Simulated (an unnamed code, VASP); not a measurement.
**Two plane-wave programs on SnO2**

```
Sn O
1.0
    -3.20783   -1.85204    4.08138
     3.20783   -1.85204    4.08138
     0.00000    3.70408    4.08138
Sn O
4 8
Direct
  0.48530 0.48530 0.48530
  0.00000 0.00000 0.50000
  0.00000 0.50000 0.00000
  0.50000 0.00000 0.00000
  0.24519 0.24519 0.24519
  0.74519 0.74519 0.24519
  0.74519 0.24519 0.74519
  0.24519 0.74519 0.74519
  0.75481 0.75481 0.75481
  0.25481 0.25481 0.75481
  0.25481 0.75481 0.25481
  0.75481 0.25481 0.25481
```

Alike in both runs: task single point; functional LDA; k mesh 6 × 6 × 6; occupations gaussian, width 0.05 eV; no spin polarisation.

|  | VASP | unnamed code |
| --- | --- | --- |
| version | VASP 6.6.1 | unnamed code |
| potentials or method | VASP PAW LDA potentials, release 64 (Sn_d, O) | scalar-relativistic, plane waves, PAW |
| plane-wave cutoff (eV) | 520 | 420 |
| valence electrons in the cell | 104 | 104 |

|  | VASP | unnamed code | unnamed code less VASP |
| --- | --- | --- | --- |
| gap on the k mesh at the Fermi level (eV) | 1.36 | 1.36 | 0.000 |
| least direct gap on the mesh (eV) | 1.36 | 1.36 | 0.000 |
| pressure (GPa) | 1.3 | 0.3 | -1.00 |
| traceless stress, the component that is largest in VASP (GPa) | -1.40 | -0.70 | +0.695 |
| rms of the force components (eV/Å) | 0.473 | 0.464 | -0.0091 |

LDA's correlation is that of Perdew and Zunger in VASP and of Perdew and Wang (1992) in the unnamed code. Atom by atom the forces differ by 0.032 eV/Å (rms over components).

Time and hardware:

- unnamed code: 30 s of wall time on 1 thread of an Arm Neoverse V2, started by `dft run input.yaml --threads 1 --pin off --max-ram 2560MiB --backend cpu --events-out ev --progress --plain --runs-dir out`.

Each run was timed once on a host shared with other jobs, which can slow it. A run may also have computed things that aren't shown. The unnamed code was a development build. These times show the scale of the cost.
